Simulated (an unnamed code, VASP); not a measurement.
**MgRh: VASP beside the unnamed code**

File INCAR:

```
  PREC = Accurate
  ENCUT = 520
  EDIFF = 1E-8
  ISMEAR = -1
  SIGMA = 0.05
  LREAL = F
  LASPH = T
  NELM = 60
  ALGO = Normal
  ISIF = 2
  LWAVE = F
  LCHARG = F
  LEFG = T
  NBANDS = 16
```

File KPOINTS:

```
regular mesh
0
Gamma
  10 10 10
```

The input POSCAR:

```
MgRh
1.0
    3.0992000000      0.0000000000      0.0000000000
    0.0000000000      3.0992000000      0.0000000000
    0.0000000000      0.0000000000      3.0992000000
Mg Rh
1 1
Direct
    0.0250000000      0.0250000000      0.0250000000
    0.4750000000      0.4750000000      0.4750000000
```

Input for the unnamed code:

```yaml
crystal:
  lattice:
    - [3.0992, 0.0, 0.0]
    - [0.0, 3.0992, 0.0]
    - [0.0, 0.0, 3.0992]
  atoms:
    - { symbol: Mg, position: [0.025, 0.025, 0.025] }
    - { symbol: Rh, position: [0.475, 0.475, 0.475] }
kpoints:
  mp_grid: { grid: [10, 10, 10] }
scf:
  occupations: { method: fermi_dirac, width: 0.05 }
hamiltonian:
  xc: lda
  pseudopotentials: { kind: paw }
output:
  forces: true
  stress: true
  eigenvalues: true
  efg: { contact_densities: true }
  populations: true
```

Change from the starting cell: shortest bond scaled by 1.1, PAW files.

Alike in both runs: task electric field gradients; functional LDA; k mesh 10 × 10 × 10; occupations fermi-dirac, width 0.05 eV; no spin polarisation.

|  | VASP | unnamed code |
| --- | --- | --- |
| version | VASP 6.6.1 | unnamed code |
| potentials or method | VASP PAW LDA potentials, release 64 (Mg, Rh_pv) | PAW with the unnamed code's default frozen-core files, scalar-relativistic |
| plane-wave cutoff (eV) | 520 | 420 |
| valence electrons in the cell | 17 | 27 |

VASP gave:

| Property | Result |
| --- | --- |
| pressure (GPa) | -3.5 |
| traceless stress, the component that is largest in VASP (GPa) | 2.28 |
| rms of the force components (eV/Å) | 0.931 |
| size of Vzz on the site where it differs most (V/Å²) | 1.6 |

Question: Which values does the unnamed code return?

Answer: Pressure (GPa): -3.2; traceless stress, the component that is largest in VASP (GPa): 2.26; rms of the force components (eV/Å): 0.922; size of Vzz on the site where it differs most (V/Å²): 0.1.

LDA's correlation is that of Perdew and Zunger in VASP and of Perdew and Wang (1992) in the unnamed code. Atom by atom the forces differ by 0.008 eV/Å (rms over components). VASP's potentials hold 17 valence electrons a cell and the unnamed code's 27, so a difference there can come from the potentials and not from the codes.

Time and hardware:

- unnamed code: 3.9 s of wall time on 1 thread of an Intel Xeon Platinum 8488C (Sapphire Rapids), started by `dft run input.yaml --threads 1 --pin off --max-ram 2048MiB --backend cpu --events-out ev --progress --plain --runs-dir out`.

Each run was timed once on a shared host, so it is rough. A run may also have computed things that aren't shown. The unnamed code was a development build. These times show the scale of the cost.
